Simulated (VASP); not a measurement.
## CoSi2: single point with PBEsol

The system is CoSi2, a slab with vacuum.

```
Si Co
1.0
     3.75651    0.00000    0.00000
    -1.87826    3.25323    0.00000
     0.00000    0.00000   25.73512
Si Co
8 4
Direct
  0.00000 0.00000 0.29670
  0.33333 0.66667 0.35153
  0.66667 0.33333 0.41083
  0.00000 0.00000 0.46946
  0.33333 0.66667 0.53054
  0.66667 0.33333 0.58917
  0.00000 0.00000 0.64847
  0.33333 0.66667 0.70330
  0.66667 0.33333 0.32239
  0.33333 0.66667 0.44123
  0.00000 0.00000 0.55877
  0.66667 0.33333 0.67761
```

```
Program             : VASP 6.6.1
Task                : single point
Functional          : PBEsol
Potentials or basis : VASP PAW PBE potentials, release 64 (Si, Co)
Cutoff              : 520 eV
k mesh              : 9 × 9 × 1
Occupations         : gaussian, width 0.1 eV
Spin                : no spin polarisation
```

```
Largest force          : 0.012 eV/Å
Band gap on the k mesh : zero (bands 34 and 35 overlap by 2.61 eV)
```

Forces on the atoms (eV/Å):
```
Si   0.000  0.000 -0.010
Si   0.000  0.000 -0.007
Si   0.000  0.000  0.008
Si   0.000  0.000 -0.002
Si   0.000  0.000  0.002
Si   0.000  0.000 -0.008
Si   0.000  0.000  0.007
Si   0.000  0.000  0.010
Co   0.000  0.000 -0.012
Co   0.000  0.000 -0.004
Co   0.000  0.000  0.004
Co   0.000  0.000  0.012
```

Levels at points of the mesh, in eV from the Fermi level:
| k point | band 31 | band 32 | band 33 | band 34 | band 35 | band 36 | band 37 | band 38 |
| --- | --- | --- | --- | --- | --- | --- | --- | --- |
| (0.00, 0.00, 0.00) | 1.05 | 1.05 | 1.78 | 2.13 | 2.13 | 2.46 | 2.76 | 2.84 |

It took 13 min on 1 thread of Intel Xeon 8259CL (shared host), peak memory 0.43 GiB.

Caveat: the PAW data sets were made with another functional, which shifts forces and pressure a little; the run has no spin polarisation. Spin polarisation is off, so any magnetic state and its effect on volume and gap are missing.
